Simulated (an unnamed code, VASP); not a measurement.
**Two plane-wave programs on La2NbF3**

```
La Nb F
1.0
     7.84176    0.00000    0.00000
    -3.92088    6.79116    0.00000
     0.00000    0.00000    3.72100
La Nb F
2 1 3
Direct
  0.33333 0.66667 0.00000
  0.66667 0.33333 0.00000
  0.00000 0.00000 0.00000
  0.50000 0.00000 0.00000
  0.00000 0.50000 0.00000
  0.50000 0.50000 0.00000
```

Alike in both runs: functional PBE; k mesh 3 × 3 × 6; occupations gaussian, width 0.1 eV; collinear spin.

The unnamed code relaxed the structure, and its values are those at the end. VASP's run is a single point on that final structure, the one shown.

|  | VASP | unnamed code |
| --- | --- | --- |
| version | VASP 6.6.1 | unnamed code |
| potentials or method | VASP PAW PBE potentials, release 64 (La, Nb_sv, F) | scalar-relativistic, plane waves, PAW |
| plane-wave cutoff (eV) | 520 | 420 |
| valence electrons in the cell | 56 | 56 |

The unnamed code gave:

```
gap on the k mesh at the Fermi level (eV)                     : none
pressure (GPa)                                                : 0.1
net moment per atom (μB)                                      : 0.76
size of the moment on the site where the two differ most (μB) : 3.33
```

**Question.** Which values does VASP return?

**Answer.** gap on the k mesh at the Fermi level (eV): none; pressure (GPa): 0.0; net moment per atom (μB): 0.76; size of the moment on the site where the two differ most (μB): 2.60.

Site moments also hang on the region over which each program counts them. A gap of «none» marks a metal or a gap that the smearing closes.

Neither program's run includes spin-orbit coupling.

How long it took:

- unnamed code: 74 s of wall time on 1 thread of an Arm Neoverse V1, started by `dft run input.yaml --threads 1 --pin off --max-ram 2560MiB --backend cpu --events-out ev --progress --plain --runs-dir out`.

Each time is that of a single run on a host shared with other jobs, which can slow it. The unnamed code's time covers its whole relaxation, of 4 steps. The unnamed code was a development build.
